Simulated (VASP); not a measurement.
# CsTl (Pm-3m) in VASP: vibrations by perturbation theory with PBE

Aim: the vibrations by perturbation theory of CsTl with PBE.

All numbers are computed with VASP 6.6.1; they aren't measurements. Logs are shortened: lines on timing, memory, paths and dates and some standing lists are left out, and cuts for length are marked.

## 1. The cell of the first run

Symmetry: Pm-3m, No. 221, cubic system. Conventional cell: a = 4.687 Å, b = 4.687 Å, c = 4.687 Å, α = 90.00°, β = 90.00°, γ = 90.00°. Cs (site symmetry m-3m) has 8 Tl at 4.06 Å and 6 Cs at 4.69 Å within 5.3 Å. Tl (site symmetry m-3m) has 8 Cs at 4.06 Å and 6 Tl at 4.69 Å within 5.3 Å.

## 2. Vibrations by perturbation theory, PBE

Contents of INCAR:

```
PREC = Accurate ; ENCUT = 520
EDIFF = 1E-8 ; ISMEAR = -1
SIGMA = 0.15 ; LREAL = F
LASPH = T ; NELM = 60
ALGO = Normal ; ISIF = 2
LWAVE = F ; LCHARG = T
GGA = PE ; IBRION = 8
NSW = 1
```

Contents of KPOINTS:

```
regular mesh
0
Gamma
  12 12 12
```

Contents of POSCAR:

```
CsTl
1.0
    4.6868341249      0.0000000000      0.0000000000
    0.0000000000      4.6868341249      0.0000000000
    0.0000000000      0.0000000000      4.6868341249
Cs Tl
1 1
Direct
    0.5000000000      0.5000000000      0.5000000000
    0.0000000000      0.0000000000      0.0000000000
```

Potentials or basis: VASP PAW PBE potentials, release 64 (Cs_sv, Tl_d).

Started as:

```
$ cat potpaw_PBE.64/Cs_sv/POTCAR potpaw_PBE.64/Tl_d/POTCAR > POTCAR
$ mpirun -np 1 vasp_std > vasp.out
```

OUTCAR:

```text
PREC = Accurate
   ENCUT = 520
   EDIFF = 1E-8
   ISMEAR = -1
   LREAL = F
   LASPH = T
   NELM = 60
   ISIF = 2
   GGA = PE
   IBRION = 8
   NSW = 1

 ion  position               nearest neighbor table
   1  0.500  0.500  0.500-
   2  0.000  0.000  0.000-

  LATTYP: Found a simple cubic cell.
 ALAT       =     4.6868341249

  Lattice vectors:

 A1 = (   4.6868341249,   0.0000000000,   0.0000000000)
 A2 = (   0.0000000000,   4.6868341249,   0.0000000000)
 A3 = (   0.0000000000,   0.0000000000,   4.6868341249)

Analysis of symmetry for initial positions (statically):
=====================================================================
 Subroutine PRICEL returns:
 Original cell was already a primitive cell.

 Routine SETGRP: Setting up the symmetry group for a
 simple cubic supercell.

 Subroutine GETGRP returns: Found 48 space group operations
 (whereof 48 operations were pure point group operations)
 out of a pool of 48 trial point group operations.

The static configuration has the point symmetry O_h .

Analysis of symmetry for dynamics (positions and initial velocities):
=====================================================================
 Subroutine PRICEL returns:
 Original cell was already a primitive cell.

 Routine SETGRP: Setting up the symmetry group for a
 simple cubic supercell.

 Subroutine GETGRP returns: Found 48 space group operations
 (whereof 48 operations were pure point group operations)
 out of a pool of 48 trial point group operations.

The dynamic configuration has the point symmetry O_h .

 Subroutine INISYM returns: Found 48 space group operations
 (whereof 48 operations are pure point group operations),
 and found     1 'primitive' translations

----------------------------------------------------------------------------------------

                                     Primitive cell

  volume of cell :     102.9529

  direct lattice vectors                    reciprocal lattice vectors
     4.686834125  0.000000000  0.000000000     0.213363642  0.000000000  0.000000000
     0.000000000  4.686834125  0.000000000     0.000000000  0.213363642  0.000000000
     0.000000000  0.000000000  4.686834125     0.000000000  0.000000000  0.213363642

  length of vectors
     4.686834125  4.686834125  4.686834125     0.213363642  0.213363642  0.213363642

  position of ions in fractional coordinates (direct lattice)
     0.500000000  0.500000000  0.500000000
     0.000000000  0.000000000  0.000000000

  ion indices of the primitive-cell ions
   primitive index   ion index
                 1           1
                 2           2

----------------------------------------------------------------------------------------

 KPOINTS: regular mesh

Automatic generation of k-mesh.
 Grid dimensions read from file:
 generate k-points for:   12   12   12

 Generating k-lattice:

  Cartesian coordinates                     Fractional coordinates (reciprocal lattice)
     0.017780304  0.000000000  0.000000000     0.083333333  0.000000000  0.000000000
     0.000000000  0.017780304  0.000000000     0.000000000  0.083333333  0.000000000
     0.000000000  0.000000000  0.017780304     0.000000000  0.000000000  0.083333333

  Length of vectors
     0.017780304  0.017780304  0.017780304

  Shift w.r.t. Gamma in fractional coordinates (k-lattice)
     0.000000000  0.000000000  0.000000000

 Subroutine IBZKPT returns following result:
 ===========================================

 Found     84 irreducible k-points:

 Following reciprocal coordinates:
            Coordinates               Weight
  0.000000  0.000000  0.000000      1.000000
  0.083333  0.000000  0.000000      6.000000
  0.166667  0.000000  0.000000      6.000000
  0.250000  0.000000  0.000000      6.000000
  0.333333  0.000000  0.000000      6.000000
  0.416667  0.000000  0.000000      6.000000
[... 16 lines left out ...]
  0.333333  0.333333  0.000000     12.000000
  0.416667  0.333333  0.000000     24.000000
 [... further k-points ...]
   k-points           NKPTS =     84   k-points in BZ     NKDIM =     84   number of bands    NBANDS=     15
   number of dos      NEDOS =    301   number of ions     NIONS =      2
   total plane-waves  NPLWV =  46656
   dimension x,y,z NGX =    36 NGY =   36 NGZ =   36
   dimension x,y,z NGXF=    72 NGYF=   72 NGZF=   72
   ions per type =               1   1
   NGX,Y,Z   is equivalent  to a cutoff of  12.77, 12.77, 12.77 a.u.
   NGXF,Y,Z  is equivalent  to a cutoff of  25.54, 25.54, 25.54 a.u.
 SYSTEM =  unknown system
   PREC   = accura    normal or accurate (medium, high low for compatibility)
   ISTART =      0    job   : 0-new  1-cont  2-samecut
   ICHARG =      2    charge: 1-file 2-atom 10-const
   ISPIN  =      1    spin polarized calculation?
   LNONCOLLINEAR =      F non collinear calculations
   LSORBIT =      F    spin-orbit coupling
   LASPH  =      T    aspherical Exc in radial PAW
   ENCUT  =  520.0 eV  38.22 Ry    6.18 a.u.   8.71  8.71  8.71*2*pi/ulx,y,z
   NELM   =     60;   NELMIN=  2; NELMDL= -5     # of ELM steps
   EDIFF  = 0.1E-07   stopping-criterion for ELM
   LREAL  =      F    real-space projection
   EDIFFG = 0.1E-06   stopping-criterion for IOM
   NSW    =      1    number of steps for IOM
   IBRION =      8    ionic relax: 0-MD 1-quasi-New 2-CG
   NFREE  =      0    steps in history (QN), initial steepest desc. (CG)
   ISIF   =      2    stress and relaxation
   ISYM   =      2    0-nonsym 1-usesym 2-fastsym
   POTIM  = 0.5000    time-step for ionic-motion
   TEBEG  =    0.0;   TEEND  =   0.0 temperature during run
   PSTRESS=    0.0 pullay stress
   NELECT =      22.0000    total number of electrons
   NUPDOWN=      -1.0000    fix difference up-down
   EMIN   =  10.00;   EMAX   =-10.00  energy-range for DOS
   EFERMI =   0.00;   METHOD = LEGACY
   ISMEAR =    -1;   SIGMA  =   0.15  broadening in eV -4-tet -1-fermi 0-gaus
   EFERMI_NEDOS =   21; number of points for ismear=-14 and -15
   IALGO  =     38    algorithm
   IMIX   =      4    mixing-type and parameters
     AMIX     =   0.40;   BMIX     =  1.00
     AMIX_MAG =   1.60;   BMIX_MAG =  1.00
  volume/ion in A,a.u.               =      51.48       347.38
  Fermi-wavevector in a.u.,A,eV,Ry     =   0.978745  1.849560 13.033584  0.957941
  Thomas-Fermi vector in A             =   2.109544
   LORBIT       =      0    0 simple, 1 ext, 2 COOP (PROOUT), +10 PAW based schemes
   GGA     = PE    functional components
   LHFCALC =     F    Hartree Fock is set to
   AEXX    =    0.0000 exact exchange contribution
   IVDW    =     0    specifies the selected vdW correction
   LEPSILON=     F    determine dielectric tensor
   LRPA    =     F    only Hartree local field effects (RPA)
 non-spin polarized calculation
  energy-cutoff  :      520.00
  volume of cell :      102.95
 maximum number of plane-waves:      2800
 NGX is ok and might be reduce to    36

--------------------------------------- Ionic step        1  -------------------------------------------

 number of electron      21.9999992 magnetization

 Free energy of the ion-electron system (eV)
  ---------------------------------------------------
  ext. energy  EPLUGINS =         0.00000000
  ---------------------------------------------------
  free energy    TOTEN  =        -3.00419837 eV

  energy without entropy =       -2.83526690  energy(sigma->0) =       -2.91973264

 E-fermi :   2.4831     XC(G=0):  -7.7128

 val. band max:        2.4829433747   @ k =   0.5000   0.4167   0.3333
 cond. band min:       2.4836162923   @ k =   0.4167   0.4167   0.1667
 fundamental gap:      0.0006729176
 Fermi energy:         2.4830555172

 k-point     1 :       0.0000    0.0000    0.0000
  band No.  band energies     occupation
      1     -20.2021      2.00000
      2      -9.2533      2.00000
      3      -9.2533      2.00000
      4      -9.2329      2.00000
      5      -9.2329      2.00000
      6      -9.2329      2.00000
      7      -6.9358      2.00000
      8      -6.9358      2.00000
      9      -6.9358      2.00000
     10      -4.2308      2.00000
     11       4.4721      0.00000
     12       4.4721      0.00000
     13       4.7198      0.00000
     14       4.7198      0.00000
[... 401 lines left out ...]
      2      -9.2540      2.00000
      3      -9.2458      2.00000
      4      -9.2409      2.00000
      5      -9.2371      2.00000
      6      -9.2064      2.00000
      7      -7.2497      2.00000
      8      -7.1542      2.00000
      9      -6.8673      2.00000
     10      -3.5142      2.00000
     11       2.1556      1.79748
     12       2.8615      0.14853
     13       4.7913      0.00000
     14       5.0836      0.00000
     15       6.4468      0.00000

 [... further k-points ...]

------------------------ aborting loop because EDIFF is reached ----------------------------------------

  FORCE on cell =-STRESS in cart. coord.  units (eV):
  Direction    XX          YY          ZZ          XY          YZ          ZX
  --------------------------------------------------------------------------------------
  -------------------------------------------------------------------------------------
  Total       -0.0077331     -0.0077331     -0.0077331      0.0000000      0.0000000     -0.0000000
  in kB       -0.1203436     -0.1203436     -0.1203436      0.0000000      0.0000000     -0.0000000
  external PRESSURE =      -0.1203436 kB  Pullay stress =       0.0000000 kB

 VOLUME and BASIS-vectors are now :
 -----------------------------------------------------------------------------
  energy-cutoff  :      520.00
  volume of cell :      102.95
      direct lattice vectors                 reciprocal lattice vectors
     4.686834125  0.000000000  0.000000000     0.213363642  0.000000000  0.000000000
     0.000000000  4.686834125  0.000000000     0.000000000  0.213363642  0.000000000
     0.000000000  0.000000000  4.686834125     0.000000000  0.000000000  0.213363642

 POSITION                                       TOTAL-FORCE (eV/Angst)
 -----------------------------------------------------------------------------------
      2.34342      2.34342      2.34342         0.000000      0.000000      0.000000
      0.00000      0.00000      0.00000         0.000000      0.000000      0.000000
 -----------------------------------------------------------------------------------
    total drift:                                0.000000      0.000000      0.000000

  FREE ENERGIE OF THE ION-ELECTRON SYSTEM (eV)
  ---------------------------------------------------
  free  energy   TOTEN  =        -3.0041983748 eV

  energy  without entropy=       -2.8352669001  energy(sigma->0) =       -2.91973264

[... ionic steps 2 to 3 ...]

--------------------------------------- Ionic step        4  -------------------------------------------

------------------------ aborting loop because EDIFF is reached ----------------------------------------

[... ionic steps 5 to 6 ...]

--------------------------------------- Ionic step        7  -------------------------------------------

 Free energy of the ion-electron system (eV)
  ---------------------------------------------------
  ---------------------------------------------------
  free energy    TOTEN  =        -0.34365070 eV

  energy without entropy =       -0.34365070

------------------------ aborting loop because EDIFF is reached ----------------------------------------

 INTERNAL STRAIN TENSOR  FOR ION    2  DIRECTION 1   (eV/Angst):
 -----------------------------------------------------------------------------
    -0.00596  0.00000  0.00000
     0.00000  0.00593  0.00000
     0.00000  0.00000  0.00593

 INTERNAL STRAIN TENSOR FOR ION    2 for displacements in x,y,z  (eV/Angst):
          X           Y           Z          XY          YZ          ZX
  --------------------------------------------------------------------------------
  x     0.00000     0.00000     0.00000     0.00000     0.00000     0.00000
  y     0.00000     0.00000     0.00000     0.00000     0.00000     0.00000
  z     0.00000     0.00000     0.00000     0.00000     0.00000     0.00000

 SECOND DERIVATIVES (NOT SYMMETRIZED)
 ------------------------------------
               1X          1Y          1Z          2X          2Y          2Z
  1X    -0.780825    0.000000    0.000000    0.780825   -0.000000   -0.000000
  1Y     0.000000   -0.780825    0.000000   -0.000000    0.780825   -0.000000
  1Z     0.000000   -0.000000   -0.780825   -0.000000    0.000000    0.780825
  2X     0.762423   -0.000000   -0.000000   -0.762423    0.000000    0.000000
  2Y    -0.000000    0.762423   -0.000000    0.000000   -0.762423    0.000000
  2Z     0.000000   -0.000000    0.762423   -0.000000    0.000000   -0.762423

 Eigenvectors and eigenvalues of the dynamical matrix
 ----------------------------------------------------

   1 f  =    1.532225 THz     9.627256 2PiTHz   51.109537 cm-1     6.336772 meV
             X         Y         Z           dx          dy          dz
      2.343417  2.343417  2.343417    -0.782073   -0.000000   -0.000000
      0.000000  0.000000  0.000000     0.623187    0.000000    0.000000
[... 21 lines left out ...]
   6 f/i=    0.008905 THz     0.055953 2PiTHz    0.297045 cm-1     0.036829 meV
             X         Y         Z           dx          dy          dz
      2.343417  2.343417  2.343417    -0.000000   -0.623187   -0.000000
      0.000000  0.000000  0.000000    -0.000000   -0.782073    0.000000

--------------------------------------------------------------------------------------------------------

 ELASTIC MODULI CONTR FROM IONIC RELAXATION (kBar)
 Direction    XX          YY          ZZ          XY          YZ          ZX
 --------------------------------------------------------------------------------
 XX           0.0000      0.0000      0.0000      0.0000      0.0000      0.0000
 YY           0.0000      0.0000      0.0000      0.0000      0.0000      0.0000
 ZZ           0.0000      0.0000      0.0000      0.0000      0.0000      0.0000
 XY           0.0000      0.0000      0.0000      0.0000      0.0000      0.0000
 YZ           0.0000      0.0000      0.0000      0.0000      0.0000      0.0000
 ZX           0.0000      0.0000      0.0000      0.0000      0.0000      0.0000
 --------------------------------------------------------------------------------
```

It took 5.8 min on 1 thread of Intel Xeon Platinum 8488C (Sapphire Rapids), shared host; peak memory 0.75 GiB.

Results:

| Property | Result |
| --- | --- |
| Highest phonon frequency at Γ | 51 cm⁻¹ |

Phonon frequencies in cm⁻¹ (negative: imaginary):
| q point | frequencies |
| --- | --- |
| (0.000, 0.000, 0.000) | 0 0 0 51 51 51 |

Caveat: spin-orbit coupling is left out, which moves the levels of the heavy elements.
